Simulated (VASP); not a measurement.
Te2Mo: single point with PBE+D3(BJ)

Te2Mo:

```
CELL_PARAMETERS angstrom
3.49602 0.00000 0.00000
-1.74801 3.02764 0.00000
0.00000 0.00000 13.70735
ATOMIC_POSITIONS crystal
Te 0.33333 0.66667 0.38258
Te 0.66667 0.33333 0.61742
Te 0.66667 0.33333 0.88258
Te 0.33333 0.66667 0.11742
Mo 0.33333 0.66667 0.75000
Mo 0.66667 0.33333 0.25000
```

```yaml
Program: VASP 6.6.1
Task: single point
Functional: PBE
Dispersion: D3(BJ)
Potentials_or_basis: VASP PAW PBE potentials, release 64 (Te, Mo_sv)
Cutoff: 500 eV
k_mesh: 12 × 12 × 2, shifted
Occupations: methfessel-paxton, width 0.02 eV
Spin: no spin polarisation
```

| Quantity | Value |
| --- | --- |
| Pressure | 0.0 GPa |
| Largest force | 0.020 eV/Å |
| Band gap on the k mesh | 0.75 eV (least direct gap 1.20 eV) |
| Dispersion energy per atom | -0.554 eV |

Forces in eV/Å, atoms in the order of the input:
```
Te   0.000  0.000  0.020
Te   0.000  0.000 -0.020
Te   0.000  0.000  0.020
Te   0.000  0.000 -0.020
Mo   0.000  0.000  0.000
Mo   0.000  0.000  0.000
```

Levels at points of the mesh, in eV from the valence-band top:
```csv
k point,band 23,band 24,band 25,band 26,band 27,band 28,band 29,band 30
"(0.04, 0.04, 0.25)",-1.07,-1.00,-0.05,-0.02,2.63,2.69,2.83,2.86
```

Run time: 17 min on 1 thread of Intel(R) Xeon(R) 6975P-C (Granite Rapids), with other jobs on the host, peak memory 1.5 GiB.

Caveat: semilocal functionals underestimate gaps, and a narrow one can read as zero; spin-orbit coupling is left out, which moves the levels of the heavy elements; a shifted mesh leaves out Γ, where band edges can lie. A k mesh can miss the band edges.
